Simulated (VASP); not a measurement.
A run of VASP 6.6.1:

Contents of INCAR:

```
SYSTEM = Mo
ALGO = Normal
DIPOL = 0.5 0.5 0.651
EDIFF = 1E-6
ENCUT = 400
GGA = PS
GGA_COMPAT = .False.
IDIPOL = 3
ISIF = 2
ISMEAR = 1
LASPH = .True.
LCHARG = .True.
LDIPOL = .True.
LELF = .True.
LREAL = .False.
LVACPOTAV = .True.
LVHAR = .True.
LWAVE = .False.
NBANDS = 36
NELM = 120
NELMDL = -8
PREC = Accurate
SIGMA = 0.1
```

Contents of KPOINTS:

```
k-points
0
Gamma
  14 14 1
  0 0 0
```

Contents of POSCAR:

```
Mo
1.0
    2.7317528975      0.0000000004      0.0000000000
   -0.9105843321      2.5755213195      0.0000000000
    0.0000000000      0.0000000000     28.3791205204
Mo
4
Direct
    0.5000000000      0.5000000000      0.5354987191
    0.0000000000      0.0000000000      0.6124895787
    0.5000000000      0.5000000000      0.6902425050
    0.0000000000      0.0000000000      0.7639018738
```

Potentials or basis: VASP PAW PBE potentials, release 64 (Mo_sv).

Run with:

```sh
$ cat potpaw_PBE.64/Mo_sv/POTCAR > POTCAR
$ mpirun -np 1 vasp_std > vasp.out
```

Hardware: 1 thread of Intel Xeon 8259CL, on a shared host.

Task: Estimate the wall time of this run.

Result: Wall time 10 min on 1 thread of Intel Xeon 8259CL, on a shared host, peak memory 0.36 GiB. Counts: scf iterations 32, k points 57.
